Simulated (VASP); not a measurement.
# Bi (Im-3m) in VASP: notebook, part 2 of 3

VASP 6.6.1. Earlier steps stand in the parts before.

## Step 3: Single point, B3LYP

File POSCAR:

```
Bi
1.0
   -1.9814305318      1.9814305318      1.9814305318
    1.9814305318     -1.9814305318      1.9814305318
    1.9814305318      1.9814305318     -1.9814305318
Bi
1
Direct
    0.0000000000      0.0000000000      0.0000000000
```

File INCAR.step1:

```
SYSTEM = Bi
ALGO = Normal
EDIFF = 1E-5
ENCUT = 520
GGA = PE
ISIF = 2
ISMEAR = 1
LASPH = .TRUE.
LREAL = .FALSE.
LWAVE = .TRUE.
NBANDS = 14
NELM = 80
PREC = Accurate
SIGMA = 0.2
```

File INCAR.step2:

```
SYSTEM = Bi
AEXX = 0.2
AGGAC = 0.81
AGGAX = 0.72
ALDAC = 0.19
ALGO = Normal
EDIFF = 1E-6
ENCUT = 520
GGA = B3
ISIF = 2
ISMEAR = 1
ISTART = 1
LASPH = .TRUE.
LCHARG = .TRUE.
LELF = .TRUE.
LHFCALC = .TRUE.
LREAL = .FALSE.
LVHAR = .TRUE.
LWAVE = .FALSE.
NBANDS = 14
NELM = 80
PREC = Accurate
PRECFOCK = Normal
SIGMA = 0.2
```

File KPOINTS:

```
k-points
0
G
  5 5 5
  0 0 0
```

Potentials or basis: VASP PAW PBE potentials, release 64 (Bi_d).

Run with:

```sh
$ cat potpaw_PBE.64/Bi_d/POTCAR > POTCAR
$ cp INCAR.step1 INCAR
$ mpirun -np 1 vasp_std > vasp.out
$ cp INCAR.step2 INCAR
$ mpirun -np 1 vasp_std > vasp.out
```

OUTCAR:

```text
SYSTEM = Bi
   AEXX = 0.2
   EDIFF = 1E-6
   ENCUT = 520
   GGA = B3
   ISIF = 2
   ISMEAR = 1
   ISTART = 1
   LASPH = .TRUE.
   LHFCALC = .TRUE.
   LREAL = .FALSE.
   NELM = 80
   PREC = Accurate
   PRECFOCK = Normal

 ion  position               nearest neighbor table
   1  0.000  0.000  0.000-

  LATTYP: Found a body centered cubic cell.
 ALAT       =     3.9628610636

  Lattice vectors:

 A1 = (  -1.9814305318,   1.9814305318,   1.9814305318)
 A2 = (   1.9814305318,  -1.9814305318,   1.9814305318)
 A3 = (   1.9814305318,   1.9814305318,  -1.9814305318)

Analysis of symmetry for initial positions (statically):
=====================================================================
 Subroutine PRICEL returns:
 Original cell was already a primitive cell.

 Routine SETGRP: Setting up the symmetry group for a
 body centered cubic supercell.

 Subroutine GETGRP returns: Found 48 space group operations
 (whereof 48 operations were pure point group operations)
 out of a pool of 48 trial point group operations.

The static configuration has the point symmetry O_h .

Analysis of symmetry for dynamics (positions and initial velocities):
=====================================================================
 Subroutine PRICEL returns:
 Original cell was already a primitive cell.

 Routine SETGRP: Setting up the symmetry group for a
 body centered cubic supercell.

 Subroutine GETGRP returns: Found 48 space group operations
 (whereof 48 operations were pure point group operations)
 out of a pool of 48 trial point group operations.

The dynamic configuration has the point symmetry O_h .

 Subroutine INISYM returns: Found 48 space group operations
 (whereof 48 operations are pure point group operations),
 and found     1 'primitive' translations

[... 108 lines left out ...]
   NKREDZ  =     1    reduce k-point grid by
   AEXX    =    0.2000 exact exchange contribution
   HFSCREEN=    0.0000 screening length (either q_TF or 0.3 A-1)
   HFSCREENC=   0.0000 screening length for correlation (either q_TF or 0.3 A-1)
   ENCUTFOCK=  -1.0 apply spherical cutoff to Coloumb kernel
   IVDW    =     0    specifies the selected vdW correction
   LEPSILON=     F    determine dielectric tensor
   LRPA    =     F    only Hartree local field effects (RPA)
 non-spin polarized calculation
 Methfessel and Paxton  Order N= 1 SIGMA  =   0.20
  energy-cutoff  :      520.00
  volume of cell :       31.12
 maximum number of plane-waves:       887
 NGX is ok and might be reduce to    28

 number of electron      14.9999994 magnetization

 Free energy of the ion-electron system (eV)
  ---------------------------------------------------
  ext. energy  EPLUGINS =         0.00000000
  ---------------------------------------------------
  free energy    TOTEN  =        -3.85437317 eV

  energy without entropy =       -3.84534824  energy(sigma->0) =       -3.85136486

 E-fermi :   8.2975     XC(G=0):  -8.1530

 val. band max:        8.2626387316   @ k =  -0.4000   0.4000   0.2000
 cond. band min:       8.8098339664   @ k =   0.2000   0.2000   0.0000
 fundamental gap:      0.5471952349
 Fermi energy:         8.2975301260

 k-point     1 :       0.0000    0.0000    0.0000
  band No.  band energies     occupation
      1     -16.9251      2.00000
      2     -16.9251      2.00000
      3     -16.9251      2.00000
      4     -16.7836      2.00000
      5     -16.7836      2.00000
      6      -6.9214      2.00000
      7      13.9071      0.00000
      8      13.9071      0.00000
      9      13.9071      0.00000
     10      18.5358      0.00000
     11      19.8178      0.00000
     12      19.8178      0.00000
     13      19.8178      0.00000
     14      20.8043      0.00000
[... 139 lines left out ...]
      1     -16.9196      2.00000
      2     -16.9060      2.00000
      3     -16.7455      2.00000
      4     -16.7455      2.00000
      5     -16.7402      2.00000
      6      -1.9283      2.00000
      7       5.5283      2.00000
      8       6.2848      2.00000
      9       6.2848      2.00000
     10      12.8366      0.00000
     11      14.6197      0.00000
     12      23.9023      0.00000
     13      25.0719      0.00000
     14      25.0719      0.00000

------------------------ aborting loop because EDIFF is reached ----------------------------------------

  FORCE on cell =-STRESS in cart. coord.  units (eV):
  Direction    XX          YY          ZZ          XY          YZ          ZX
  --------------------------------------------------------------------------------------
  -------------------------------------------------------------------------------------
  Total        0.6265805      0.6265805      0.6265805      0.0000000      0.0000000     -0.0000000
  in kB       32.2619741     32.2619741     32.2619741      0.0000000      0.0000000     -0.0000000
  external PRESSURE =      32.2619741 kB  Pullay stress =       0.0000000 kB

 VOLUME and BASIS-vectors are now :
 -----------------------------------------------------------------------------
  energy-cutoff  :      520.00
  volume of cell :       31.12
      direct lattice vectors                 reciprocal lattice vectors
    -1.981430532  1.981430532  1.981430532     0.000000000  0.252342937  0.252342937
     1.981430532 -1.981430532  1.981430532     0.252342937  0.000000000  0.252342937
     1.981430532  1.981430532 -1.981430532     0.252342937  0.252342937  0.000000000

 POSITION                                       TOTAL-FORCE (eV/Angst)
 -----------------------------------------------------------------------------------
      0.00000      0.00000      0.00000        -0.000000      0.000000      0.000000
 -----------------------------------------------------------------------------------
    total drift:                               -0.000000      0.000000     -0.000000

  FREE ENERGIE OF THE ION-ELECTRON SYSTEM (eV)
  ---------------------------------------------------
  free  energy   TOTEN  =        -3.8543731696 eV

  energy  without entropy=       -3.8453482396  energy(sigma->0) =       -3.85136486
```

OUTCAR.step1:

```text
SYSTEM = Bi
   EDIFF = 1E-5
   ENCUT = 520
   GGA = PE
   ISIF = 2
   ISMEAR = 1
   LASPH = .TRUE.
[... 370 lines left out ...]
 POSITION                                       TOTAL-FORCE (eV/Angst)
 -----------------------------------------------------------------------------------
      0.00000      0.00000      0.00000        -0.000000      0.000000      0.000000
 -----------------------------------------------------------------------------------
    total drift:                               -0.000000     -0.000000     -0.000000

  FREE ENERGIE OF THE ION-ELECTRON SYSTEM (eV)
  ---------------------------------------------------
  free  energy   TOTEN  =        -3.6499873808 eV

  energy  without entropy=       -3.6365038966  energy(sigma->0) =       -3.64549289
```

It took 5.2 min on 1 thread of Intel Xeon Platinum 8559C (Emerald Rapids), shared host; peak memory 0.16 GiB.

Results:

* Free energy: -3.8544 eV
* Pressure: 3.2 GPa
* Band gap on the k mesh: zero (an odd number of electrons rules out a gap without spin polarisation)

Levels at points of the mesh, in eV from the Fermi level:
```csv
k point,band 5,band 6,band 7,band 8,band 9,band 10
"(0.00, 0.00, 0.00)",-25.08,-15.22,5.61,5.61,5.61,10.24
```

Caveat: the k points lie up to 0.45 Å⁻¹ apart, too coarse for converged energies and pressures of a metal; the PAW data sets were made with another functional, which shifts forces and pressure a little; spin-orbit coupling is left out, which moves the levels of the heavy elements.

## Step 4: Single point, B3LYP

This run uses another cell than the first one, of 32.19 Å³/atom.

File POSCAR:

```
Bi
1.0
   -2.0038636751      2.0038636751      2.0038636751
    2.0038636751     -2.0038636751      2.0038636751
    2.0038636751      2.0038636751     -2.0038636751
Bi
1
Direct
    0.0000000000      0.0000000000      0.0000000000
```

File INCAR.step1:

```
SYSTEM = Bi
ALGO     = Normal         ! electronic algorithm
EDIFF    = 1E-5           ! SCF threshold, eV
ENCUT    = 520            ! plane-wave cutoff, eV
GGA      = PE             ! functional
ISIF     = 2              ! what is computed and relaxed
ISMEAR   = -1             ! smearing method
LASPH    = .TRUE.         ! aspherical terms in the spheres
LCHARG   = .FALSE.        ! write CHGCAR
LREAL    = .FALSE.        ! projectors in reciprocal space
LWAVE    = .TRUE.         ! write WAVECAR
NBANDS   = 14             ! bands
NELM     = 60             ! most SCF steps
PREC     = Accurate       ! precision mode
SIGMA    = 0.05           ! smearing width, eV
```

File INCAR.step2:

```
SYSTEM = Bi
AEXX     = 0.2            ! exact-exchange fraction
AGGAC    = 0.81         
AGGAX    = 0.72         
ALDAC    = 0.19         
ALGO     = Normal         ! electronic algorithm
EDIFF    = 1E-7           ! SCF threshold, eV
ENCUT    = 520            ! plane-wave cutoff, eV
GGA      = B3             ! functional
ISIF     = 2              ! what is computed and relaxed
ISMEAR   = -1             ! smearing method
ISTART   = 1            
LASPH    = .TRUE.         ! aspherical terms in the spheres
LCHARG   = .FALSE.        ! write CHGCAR
LHFCALC  = .TRUE.         ! exact exchange
LREAL    = .FALSE.        ! projectors in reciprocal space
LWAVE    = .FALSE.        ! write WAVECAR
NBANDS   = 14             ! bands
NELM     = 60             ! most SCF steps
PREC     = Accurate       ! precision mode
PRECFOCK = Normal       
SIGMA    = 0.05           ! smearing width, eV
```

KPOINTS is that of step 3.

Run with:

```sh
$ cat potpaw_PBE.64/Bi_d/POTCAR > POTCAR
$ cp INCAR.step1 INCAR
$ mpirun -np 1 vasp_std > vasp.out
$ cp INCAR.step2 INCAR
$ mpirun -np 1 vasp_std > vasp.out
```

It took 5.8 min on 1 thread of Intel Xeon Platinum 8559C (Emerald Rapids), shared host; peak memory 0.16 GiB.

The run converged. Its results:

```yaml
Free_energy: -3.8729 eV
Pressure: 1.2 GPa
Band_gap_on_the_k_mesh: zero (an odd number of electrons rules out a gap without spin polarisation)
```

Levels at points of the mesh, in eV from the Fermi level:
```
           k point  band 3  band 4  band 5  band 6  band 7  band 8  band 9  band 10  band 11  band 12
(0.00, 0.00, 0.00)  -25.18  -25.06  -25.06  -14.96    5.37    5.37    5.37     9.80    11.51    11.51
```

Caveat: the k points lie up to 0.44 Å⁻¹ apart, too coarse for converged energies and pressures of a metal; the PAW data sets were made with another functional, which shifts forces and pressure a little; spin-orbit coupling is left out, which moves the levels of the heavy elements.

(Part 2 of 3 ends here.)

The gap in the log of VASP goes by the Fermi energy; the results here count the filled bands.